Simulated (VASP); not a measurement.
A run of VASP 6.6.1 is set up as follows.

Contents of INCAR:

```
SYSTEM = Si3Ru4
PREC = Accurate
ENCUT = 500
EDIFF = 1E-6
ISMEAR = 0
SIGMA = 0.2
LREAL = .FALSE.
LASPH = .TRUE.
NELM = 120
ALGO = Normal
ISIF = 2
LWAVE = .FALSE.
LCHARG = .TRUE.
GGA = PE
LELF = .TRUE.
LVHAR = .TRUE.
NBANDS = 43
GGA_COMPAT = .FALSE.
```

File KPOINTS:

```
Automatic mesh
0
G
  4 4 4
  0 0 0
```

The input POSCAR:

```
Si3Ru4
1.0
    4.9234401666      0.0000000000      0.0000000000
    0.0000000000      4.9234401666      0.0000000000
    0.0000000000      0.0000000000      4.9234401666
Si Ru
3 4
Direct
    0.0000000000      0.0000000000      0.5000000000
    0.5000000000      0.0000000000      0.0000000000
    0.0000000000      0.5000000000      0.0000000000
    0.6988527483      0.3011472517      0.3011472517
    0.3011472517      0.6988527483      0.3011472517
    0.3011472517      0.3011472517      0.6988527483
    0.6988527483      0.6988527483      0.6988527483
```

Potentials or basis: VASP PAW PBE potentials, release 64 (Si, Ru_pv).

The run is started by

```bash
$ cat potpaw_PBE.64/Si/POTCAR potpaw_PBE.64/Ru_pv/POTCAR > POTCAR
$ mpirun -np 1 vasp_std > vasp.out
```

Problem. Estimate the band gap on the k mesh.

Solution. Zero (band 34 reaches 8.02 eV, above the bottom of band 35 at 7.76 eV).

Problem. Predict the largest force.

Solution. 0.021 eV/Å.

Forces on the atoms (eV/Å):
```
Si   0.000  0.000  0.000
Si   0.000  0.000  0.000
Si   0.000  0.000  0.000
Ru  -0.012  0.012  0.012
Ru   0.012 -0.012  0.012
Ru   0.012  0.012 -0.012
Ru  -0.012 -0.012 -0.012
```

Time and hardware: the PBE single point behind this (7 atoms in its input) took 36 s of wall time on one MPI rank of Intel Xeon Platinum 8259CL (Skylake/Cascade Lake). The host was shared with other jobs, which can slow a run.
